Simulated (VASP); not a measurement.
# Si (Fd-3m) in VASP: a series of runs, part 2 of 2

VASP 6.6.1.

## 5. Relaxation of cell and atoms, LDA

This run uses another cell than the first one, of 19.70 Å³/atom.

The input, INCAR:

```
SYSTEM = Si
ALGO = Normal ; EDIFF = 1E-7
EDIFFG = -0.002 ; ENCUT = 500
GGA_COMPAT = .False. ; IBRION = 2
ISIF = 3 ; ISMEAR = 0
LASPH = .True. ; LCHARG = .False.
LREAL = .False. ; LWAVE = .False.
NELM = 120 ; NELMIN = 4
NSW = 100 ; PREC = Accurate
SIGMA = 0.02
```

The input, KPOINTS:

```
k-points
0
Gamma
  12 12 12
  0 0 0
```

The input, POSCAR:

```
Si
1.0
    0.0000000000      2.7007329252      2.7007329252
    2.7007329252      0.0000000000      2.7007329252
    2.7007329252      2.7007329252      0.0000000000
Si
2
Direct
    0.0000000000      0.0000000000      0.0000000000
    0.2500000000      0.2500000000      0.2500000000
```

Potentials or basis: VASP PAW LDA potentials, release 64 (Si).

Command:

```bash
$ cat potpaw_LDA.64/Si/POTCAR > POTCAR
$ mpirun -np 1 vasp_std > vasp.out
```

OUTCAR:

```text
SYSTEM = Si
   EDIFF = 1E-7
   EDIFFG = -0.002
   ENCUT = 500
   IBRION = 2
   ISIF = 3
   ISMEAR = 0
   LASPH = .True.
   LREAL = .False.
   NELM = 120
   NELMIN = 4
   NSW = 100
   PREC = Accurate

 ion  position               nearest neighbor table
   1  0.000  0.000  0.000-   2 2.34   2 2.34   2 2.34   2 2.34
   2  0.250  0.250  0.250-   1 2.34   1 2.34   1 2.34   1 2.34

  LATTYP: Found a face centered cubic cell.
 ALAT       =     5.4014658504

  Lattice vectors:

 A1 = (   0.0000000000,   2.7007329252,   2.7007329252)
 A2 = (   2.7007329252,   0.0000000000,   2.7007329252)
 A3 = (   2.7007329252,   2.7007329252,   0.0000000000)

Analysis of symmetry for initial positions (statically):
=====================================================================
 Subroutine PRICEL returns:
 Original cell was already a primitive cell.

 Routine SETGRP: Setting up the symmetry group for a
 face centered cubic supercell.

 Subroutine GETGRP returns: Found 48 space group operations
 (whereof 24 operations were pure point group operations)
 out of a pool of 48 trial point group operations.

The static configuration has the point symmetry T_d .
 The point group associated with its full space group is O_h .

Analysis of symmetry for dynamics (positions and initial velocities):
=====================================================================
 Subroutine PRICEL returns:
 Original cell was already a primitive cell.

 Routine SETGRP: Setting up the symmetry group for a
 face centered cubic supercell.

 Subroutine GETGRP returns: Found 48 space group operations
 (whereof 24 operations were pure point group operations)
 out of a pool of 48 trial point group operations.

The dynamic configuration has the point symmetry T_d .
 The point group associated with its full space group is O_h .

 Subroutine INISYM returns: Found 48 space group operations
 (whereof 24 operations are pure point group operations),
 and found     1 'primitive' translations
[... 123 lines left out ...]
   IVDW    =     0    specifies the selected vdW correction
   LEPSILON=     F    determine dielectric tensor
   LRPA    =     F    only Hartree local field effects (RPA)
 conjugate gradient relaxation of ions
 non-spin polarized calculation
 Gauss-broadening in eV      SIGMA  =   0.02
  energy-cutoff  :      500.00
  volume of cell :       39.40
 maximum number of plane-waves:      1018
   NGX = 13   NGY = 13   NGZ = 13

--------------------------------------- Ionic step        1  -------------------------------------------

 number of electron       8.0000001 magnetization

 Free energy of the ion-electron system (eV)
  ---------------------------------------------------
  ext. energy  EPLUGINS =         0.00000000
  ---------------------------------------------------
  free energy    TOTEN  =       -11.91969765 eV

  energy without entropy =      -11.91969765  energy(sigma->0) =      -11.91969765

------------------------ aborting loop because EDIFF is reached ----------------------------------------

  FORCE on cell =-STRESS in cart. coord.  units (eV):
  Direction    XX          YY          ZZ          XY          YZ          ZX
  --------------------------------------------------------------------------------------
  -------------------------------------------------------------------------------------
  Total        0.0178044      0.0178044      0.0178044      0.0000000      0.0000000     -0.0000000
  in kB        0.7240408      0.7240408      0.7240408      0.0000000      0.0000000     -0.0000000
  external PRESSURE =       0.7240408 kB  Pullay stress =       0.0000000 kB
[... 59 lines left out ...]
--------------------------------------- Ionic step        3  -------------------------------------------

 number of electron       8.0000001 magnetization

 Free energy of the ion-electron system (eV)
  ---------------------------------------------------
  ext. energy  EPLUGINS =         0.00000000
  ---------------------------------------------------
  free energy    TOTEN  =       -11.91970414 eV

  energy without entropy =      -11.91970414  energy(sigma->0) =      -11.91970414

 E-fermi :   6.0138     XC(G=0):  -9.6639

 val. band max:        5.9282715817   @ k =   0.0000   0.0000   0.0000
 cond. band min:       6.3711310890   @ k =   0.4167   0.4167   0.0000
 fundamental gap:      0.4428595074
 Fermi energy:         6.0138455704

 k-point     1 :       0.0000    0.0000    0.0000
  band No.  band energies     occupation
      1      -6.1350      2.00000
      2       5.9283      2.00000
      3       5.9283      2.00000
      4       5.9283      2.00000
      5       8.4590      0.00000
      6       8.4590      0.00000
      7       8.4590      0.00000
      8       9.3151      0.00000
[... 243 lines left out ...]
 k-point    24 :      -0.4167    0.1667    0.0000
  band No.  band energies     occupation
      1      -3.4818      2.00000
      2      -0.9145      2.00000
      3       2.8840      2.00000
      4       4.3162      2.00000
      5       8.0365      0.00000
      6       9.9460      0.00000
      7      10.2852      0.00000
      8      13.8599      0.00000

 [... further k-points ...]
[... 5 lines left out ...]
  --------------------------------------------------------------------------------------
  -------------------------------------------------------------------------------------
  Total       -0.0002189     -0.0002189     -0.0002189      0.0000000      0.0000000      0.0000000
  in kB       -0.0088945     -0.0088945     -0.0088945      0.0000000      0.0000000      0.0000000
  external PRESSURE =      -0.0088945 kB  Pullay stress =       0.0000000 kB
[... 17 lines left out ...]
  FREE ENERGIE OF THE ION-ELECTRON SYSTEM (eV)
  ---------------------------------------------------
  free  energy   TOTEN  =       -11.9197041408 eV

  energy  without entropy=      -11.9197041408  energy(sigma->0) =      -11.91970414

 reached required accuracy - stopping structural energy minimisation
```

CONTCAR:

```text
Si
   1.00000000000000
     0.0000000000000000    2.7014023263738642    2.7014023263738642
     2.7014023263738642   -0.0000000000000000    2.7014023263738642
     2.7014023263738642    2.7014023263738642   -0.0000000000000000
  Si
     2
Direct
     0.0000000000000000    0.0000000000000000    0.0000000000000000
     0.2500000000000000    0.2500000000000000    0.2500000000000000

  0.00000000E+00  0.00000000E+00  0.00000000E+00
  0.00000000E+00  0.00000000E+00  0.00000000E+00
```

It took 14 s on 1 thread of Intel Xeon 8481C, shared host; peak memory 0.14 GiB.

What came out:

| Property | Result |
| --- | --- |
| Free energy | -11.9197 eV |
| Relaxed volume | 19.71 Å³/atom |
| Relaxed cell | a = 3.820 Å, b = 3.820 Å, c = 3.820 Å, α = 60.00°, β = 60.00°, γ = 60.00° |
| Space group after relaxing (to 0.1 Å) | Fd-3m (No. 227) |
| Energy gained by relaxing | 0.0 meV/atom |
| Ionic steps | 3 |
| Pressure after relaxing | 0.0 GPa |
| Band gap on the k mesh | 0.44 eV (least direct gap 2.53 eV) |

Final structure:
```
Si
1.0
     0.00000    2.70140    2.70140
     2.70140    0.00000    2.70140
     2.70140    2.70140    0.00000
Si
2
Direct
  0.00000 0.00000 0.00000
  0.25000 0.25000 0.25000
```

A k mesh can miss the band edges.

## 6. The runs side by side

| task | cell | k mesh | smearing | gap on the mesh (eV) | pressure (GPa) |
| --- | --- | --- | --- | --- | --- |
| single point | a = 3.847 Å, angles 60.0°, 2 atoms | 6 × 6 × 6 | gaussian 0.1 eV | 0.61 | -1.8 |
| single point | a = 3.819 Å, angles 60.0°, 2 atoms | 10 × 10 × 10 | gaussian 0.02 eV | 0.45 | 0.1 |
| single point | a = 3.819 Å, angles 60.0°, 2 atoms | 12 × 12 × 12 | gaussian 0.02 eV | 0.44 | 0.1 |
| relaxation of cell and atoms | relaxed from a = 3.819 Å, angles 60.0°, 2 atoms | 12 × 12 × 12 | gaussian 0.02 eV | 0.44 | 0.0 |

Alike in all rows: level LDA; potentials or basis VASP PAW LDA potentials, release 64 (Si); no spin polarisation; cutoff (eV) 500.

Absolute energies hang on the potentials; compare differences alone.
